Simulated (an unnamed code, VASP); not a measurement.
# Two plane-wave programs on CoMo

File INCAR:

```
SYSTEM = CoMo
ALGO = Normal ; EDIFF = 1E-6
ENCUT = 690 ; GGA_COMPAT = .False.
ISIF = 2 ; ISMEAR = -1
LASPH = .True. ; LCHARG = .False.
LREAL = .False. ; LWAVE = .False.
NBANDS = 22 ; NELM = 120
PREC = Accurate ; SIGMA = 0.05
```

KPOINTS

```
k-points
0
Gamma
  14 14 8
  0 0 0
```

POSCAR

```
CoMo
1.0
    2.6949279053      0.0000000000      0.0000000000
   -1.3474639526      2.3338760273      0.0000000000
    0.0000000000      0.0000000000      4.1836180000
Co Mo
1 1
Direct
    0.6666666667      0.3333333333      0.5000000000
    0.3333333333      0.6666666667      0.0000000000
```

Input for the unnamed code:

```yaml
crystal:
  lattice:
    - [2.6949279053, 0.0, 0.0]
    - [-1.3474639526, 2.3338760273, 0.0]
    - [0.0, 0.0, 4.183618]
  atoms:
    - { symbol: Co, position: [0.6666666667, 0.3333333333, 0.5] }
    - { symbol: Mo, position: [0.3333333333, 0.6666666667, 0.0] }
kpoints:
  mp_grid: { grid: [14, 14, 8] }
scf:
  occupations: { method: fermi_dirac, width: 0.05 }
  lower_state_search: "off"
hamiltonian:
  xc: lda
  pseudopotentials: { kind: paw }
output:
  forces: true
  stress: true
  eigenvalues: true
  populations: true
  dos: { projected: true, de: 0.1, e_range: [-8, 5] }
```

Alike in both runs: task single point; functional LDA; k mesh 14 × 14 × 8; occupations fermi-dirac, width 0.05 eV; no spin polarisation.

```csv
,VASP,unnamed code
version,VASP 6.6.1,unnamed code
potentials or method,"VASP PAW LDA potentials, release 64 (Co_sv, Mo_sv)","PAW with the unnamed code's default frozen-core files, scalar-relativistic"
plane-wave cutoff (eV),690,420
valence electrons in the cell,31,31
```

The unnamed code gave:

| Quantity | Value |
| --- | --- |
| pressure (GPa) | -13.5 |
| traceless stress, the component that is largest in VASP (GPa) | -0.09 |

Q: What did VASP give for the same quantities?

A: Pressure (GPa): -12.8; traceless stress, the component that is largest in VASP (GPa): -0.29.

LDA's correlation is that of Perdew and Zunger in VASP and of Perdew and Wang (1992) in the unnamed code.

Run times:

- unnamed code: 7.6 s of wall time on 1 thread of an Arm Neoverse V1, started by `dft run input.yaml --threads 1 --pin off --max-ram 3072MiB --backend cpu --events-out ev --progress --plain --runs-dir out`.

Each time is that of a single run on a shared host, so it is rough. A run may also have computed things that aren't shown. The unnamed code was a development build. These times show the scale of the cost.
